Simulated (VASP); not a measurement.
**LiAl3O: single point with PBE**

LiAl3O:

```xyz
5
Lattice="-2.4081 2.4081 3.0745 2.4081 -2.4081 3.0745 2.4081 2.4081 -3.0745" Properties=species:S:1:pos:R:3 pbc="T T T"
Li    0.0000    0.0000   -0.0150
Al    0.0000    0.0000    2.5539
Al    2.4081    0.0000    1.3917
Al    0.0000    2.4081    1.3917
O     0.0000    0.0000    4.3401
```

The cell was generated, and may not be a known phase.

* Program: VASP 6.6.1
* Task: single point
* Functional: PBE
* Potentials or basis: VASP PAW PBE potentials, release 64 (Li_sv, Al, O)
* Cutoff: 750 eV
* k mesh: 6 × 6 × 6
* Occupations: gaussian, width 0.2 eV
* Spin: no spin polarisation

* Pressure: 0.2 GPa
* Largest force: 0.030 eV/Å
* Band gap on the k mesh: zero (bands 9 and 10 overlap by 1.52 eV)

Forces on the atoms (eV/Å):
```
Li   0.000  0.000 -0.002
Al   0.000  0.000  0.030
Al   0.000  0.000 -0.012
Al   0.000  0.000 -0.012
O    0.000  0.000 -0.004
```

Stress tensor (GPa, compression positive):
```
0.02 0.00 0.00
0.00 0.02 0.00
0.00 0.00 0.57
```

Levels at points of the mesh, in eV from the Fermi level:
| k point | band 7 | band 8 | band 9 | band 10 | band 11 | band 12 |
| --- | --- | --- | --- | --- | --- | --- |
| (0.00, 0.00, 0.00) | -0.60 | -0.48 | -0.48 | 0.06 | 1.31 | 1.31 |
| (0.50, 0.00, 0.00) | -3.47 | -1.58 | -0.89 | 1.15 | 2.31 | 2.66 |
| (0.50, 0.50, 0.00) | -3.21 | -2.45 | -0.71 | 0.84 | 1.34 | 4.09 |
| (0.50, 0.50, 0.50) | -4.07 | -2.51 | -0.86 | -0.86 | 2.52 | 5.55 |

It took 77 s on 1 thread of Intel Xeon 8481C (shared host), peak memory 0.27 GiB.
